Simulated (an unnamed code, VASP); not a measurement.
## Two plane-wave programs on Na3F4

```xyz
7
Lattice="-3.0791 3.0791 3.0791 3.0791 -3.0791 3.0791 3.0791 3.0791 -3.0791" Properties=species:S:1:pos:R:3 pbc="T T T"
Na    3.0791    0.0000    0.0000
Na    0.0000    3.0791    0.0000
Na    0.0000    0.0000    3.0791
F     1.5396    1.5396    1.5396
F     1.5396    1.5396   -1.5396
F     1.5396   -1.5396    1.5396
F    -1.5396    1.5396    1.5396
```

Alike in both runs: task relaxation of cell and atoms; functional PBE; k mesh 4 × 4 × 4; occupations gaussian, width 0.1 eV; collinear spin.

|  | VASP | unnamed code |
| --- | --- | --- |
| version | VASP 6.6.1 | unnamed code |
| potentials or method | VASP PAW PBE potentials, release 64 (Na_pv, F), cutoff 600 eV | scalar-relativistic, plane waves, PAW |
| valence electrons in the cell | 49 | 55 |

VASP gave:

| Quantity | Value |
| --- | --- |
| gap on the k mesh at the Fermi level, each at its own relaxed structure (eV) | none |
| net moment per atom (μB) | 0.14 |
| size of the moment on the site where the two differ most (μB) | 0.23 |
| relaxed volume (Å³/atom) | 12.80 |
| relaxed cell length with the largest relative difference (Å) | 4.883 |

Problem. What did the unnamed code give for the same quantities?

Solution. gap on the k mesh at the Fermi level, each at its own relaxed structure (eV): none; net moment per atom (μB): 0.14; size of the moment on the site where the two differ most (μB): 0.25; relaxed volume (Å³/atom): 12.91; relaxed cell length with the largest relative difference (Å): 4.896.

Site moments also hang on the region over which each program counts them. A gap of «none» marks a metal or a gap that the smearing closes. VASP's potentials hold 49 valence electrons a cell and the unnamed code's 55, so a difference there can come from the potentials and not from the codes.

The k mesh is coarse, so the values compare programs but aren't converged. Noted on VASP's run: the volume moved by over 15 %.

Cost of the runs:

- unnamed code: 31 s of wall time on 1 thread of an Arm Neoverse V1, started by `dft run input.yaml --threads 1 --pin off --max-ram 2048MiB --backend cpu --events-out ev --progress --plain --runs-dir out`.

Each time is that of a single run on a shared host, so it is rough. The unnamed code's time covers its whole relaxation, of 7 steps. The unnamed code was a development build.
